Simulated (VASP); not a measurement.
Here is a VASP 6.6.1 calculation.

Contents of INCAR:

```
SYSTEM = GaSb
  PREC = Accurate
  ENCUT = 400
  EDIFF = 1E-6
  ISMEAR = 0
  SIGMA = 0.05
  LREAL = .False.
  LASPH = .True.
  NELM = 120
  ALGO = Normal
  ISIF = 2
  LWAVE = .False.
  LCHARG = .True.
  LDIPOL = .True.
  IDIPOL = 3
  DIPOL = 0.5 0.5 0.352
  GGA = PE
  IVDW = 12
  LELF = .True.
  LVHAR = .True.
  LVACPOTAV = .True.
  NBANDS = 26
  GGA_COMPAT = .False.
  NELMDL = -8
```

Contents of KPOINTS:

```
regular mesh
0
Gamma
  6 6 1
  0 0 0
```

POSCAR

```
GaSb
1.0
    4.3491655207      0.0000000000      0.0000000000
   -2.1745827604      3.7664878262      0.0000000000
    0.0000000000      0.0000000000     18.9102906451
Ga Sb
2 2
Direct
    0.3333333333      0.6666666667      0.2869040609
    1.3333333333      0.6666666667      0.4630882925
    0.6666666667      0.3333333333      0.2379656709
    1.0000000000      1.0000000000      0.4188800944
```

Potentials or basis: VASP PAW PBE potentials, release 64 (Ga_d, Sb).

Command:

```console
$ cat potpaw_PBE.64/Ga_d/POTCAR potpaw_PBE.64/Sb/POTCAR > POTCAR
$ mpirun -np 1 vasp_std > vasp.out
```

Q: What does it give for the dispersion energy per atom?

A: -0.229 eV.

Q: Estimate the band gap on the k mesh.

A: Zero (bands 18 and 19 overlap by 0.42 eV).

Forces on the atoms (eV/Å):
```
Ga   0.000  0.000  0.021
Ga   0.000  0.000  0.013
Sb   0.000  0.000 -0.018
Sb   0.000  0.000 -0.017
```

Caveat: the cell differs from its parent crystal (layers slid over each other, then relaxed in part); spin-orbit coupling is left out, which moves the levels of the heavy elements.

Run time: the PBE+D3(BJ) single point behind this (4 atoms in its input) took 98 s on one MPI rank of Intel Xeon 8481C. The host was shared, so the time is rough.
